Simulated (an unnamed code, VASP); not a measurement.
# MgSi in VASP and in the unnamed code

```xyz
4
Lattice="1.5125 -5.4620 0.0000 1.5125 5.4620 0.0000 0.0000 0.0000 4.3689" Properties=species:S:1:pos:R:3 pbc="T T T"
Si    1.5125   -0.7716    3.2767
Si    1.5125    0.7716    1.0922
Mg    1.5125    3.6226    1.0922
Mg    1.5125   -3.6226    3.2767
```

Change from the starting cell: volume scaled by 1.02.

Alike in both runs: task single point; functional PBEsol; k mesh 9 × 9 × 6; occupations fermi-dirac, width 0.05 eV; no spin polarisation.

|  | VASP | unnamed code |
| --- | --- | --- |
| version | VASP 6.6.1 | unnamed code |
| potentials or method | VASP PAW PBE potentials, release 64 (Si, Mg), cutoff 520 eV | all-electron LAPW, scalar-relativistic |

```tsv
	VASP	unnamed code	unnamed code less VASP
gap on the k mesh at the Fermi level (eV)	none	none	-
pressure (GPa)	-2.6	-2.5	+0.03
traceless stress, the component that is largest in VASP (GPa)	0.61	0.59	-0.014
rms of the force components (eV/Å)	0.099	0.099	0.0000
```

VASP's potentials were made for PBE, not for PBEsol. Atom by atom the forces differ by 0.001 eV/Å (rms over components). A gap of «none» marks a metal or a gap that the smearing closes. The unnamed code ran all-electron here, and VASP with PAW potentials.

Time and hardware:

|  | VASP | unnamed code |
| --- | --- | --- |
| wall time | not given | 12 s |
| run on | 1 core | 2 threads |
| processor | Intel Xeon 6975P-C (Granite Rapids) | Arm Neoverse V2 |
| launch command | `mpirun -np 1 vasp_std > vasp.out` | `dft run input.yaml --threads 2 --pin off --max-ram 8192MiB --backend cpu --events-out ev --progress --plain --runs-dir out` |

Each time is that of a single run on a host shared with other jobs, which can slow it. A time includes anything else that the run computed. The unnamed code was a development build.
